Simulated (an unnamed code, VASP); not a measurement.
PbO in VASP and in the unnamed code

Contents of INCAR:

```
SYSTEM = PbO
  PREC = Accurate
  ENCUT = 600
  EDIFF = 1E-6
  ISMEAR = -1
  SIGMA = 0.02
  LREAL = .False.
  LASPH = .True.
  NELM = 120
  ALGO = Normal
  ISIF = 2
  LWAVE = .False.
  LCHARG = .False.
  GGA = PE
  NBANDS = 17
  GGA_COMPAT = .False.
```

The input KPOINTS:

```
Automatic mesh
0
Gamma
  8 8 8
  0 0 0
```

POSCAR

```
PbO
1.0
    0.1071149973      2.8605516156      2.8605516156
    2.8605516156      0.1071149973      2.8605516156
    2.8605516156      2.8605516156      0.1071149973
Pb O
1 1
Direct
    0.0021159900      0.0021159900      0.0021159900
    0.2478840100      0.2478840100      0.2478840100
```

Input for the unnamed code:

```yaml
crystal:
  lattice:
    - [0.1071149973, 2.8605516156, 2.8605516156]
    - [2.8605516156, 0.1071149973, 2.8605516156]
    - [2.8605516156, 2.8605516156, 0.1071149973]
  atoms:
    - { symbol: Pb, position: [0.00211599, 0.00211599, 0.00211599] }
    - { symbol: O, position: [0.24788401, 0.24788401, 0.24788401] }
kpoints:
  mp_grid: { grid: [8, 8, 8] }
  band_path:
    path:
      - [0.0, 0.0, 0.0]
      - [-0.5, -0.5, 0.0]
      - [-0.375, -0.375, 0.25]
      - [-0.375, 0.0, 0.375]
      - [0.0, 0.0, 0.5]
      - [-0.5, -0.25, 0.25]
      - [0.260417, -0.5, -0.265625]
      - [0.0, 0.5, 0.5]
    npoints: 1
hamiltonian:
  xc: pbe
scf:
  occupations: { method: fermi_dirac, width: 0.02 }
  n_extra_bands: 4
output:
  forces: true
  stress: true
  eigenvalues: true
  write_density: true
  write_potential: true
  elf: true
  volumetric_format: npy
```

Change from the starting cell: epitaxial 111 strain -1.6%.

Alike in both runs: task single point; functional PBE; k mesh 8 × 8 × 8; occupations fermi-dirac, width 0.02 eV; no spin polarisation.

|  | VASP | unnamed code |
| --- | --- | --- |
| version | VASP 6.6.1 | unnamed code |
| potentials or method | VASP PAW PBE potentials, release 64 (Pb_d, O) | plane waves, PAW |
| plane-wave cutoff (eV) | 600 | 420 |
| valence electrons in the cell | 20 | 20 |

```csv
,VASP,unnamed code,unnamed code less VASP
pressure (GPa),1.6,1.6,+0.03
"traceless stress, the component that is largest in VASP (GPa)",0.20,0.22,+0.016
rms of the force components (eV/Å),0.028,0.025,-0.0028
```

Atom by atom the forces differ by 0.003 eV/Å (rms over components). With one functional, cell and mesh, what is left measures potentials, basis and numerics.

Neither program's run includes spin-orbit coupling.

Time and hardware:

|  | VASP | unnamed code |
| --- | --- | --- |
| wall time | not given | 3.4 s |
| run on | 1 core | 4 threads |
| processor | Intel Xeon 8481C | Arm Neoverse N1 |
| launch command | `mpirun -np 1 vasp_std > vasp.out` | `dft run input.yaml --threads 4 --pin off --max-ram 3686MiB --backend cpu --events-out ev --progress --plain --runs-dir out` |

Each run was timed once on a shared host, so it is rough. A time includes anything else that the run computed. The unnamed code was a development build. These times show the scale of the cost.
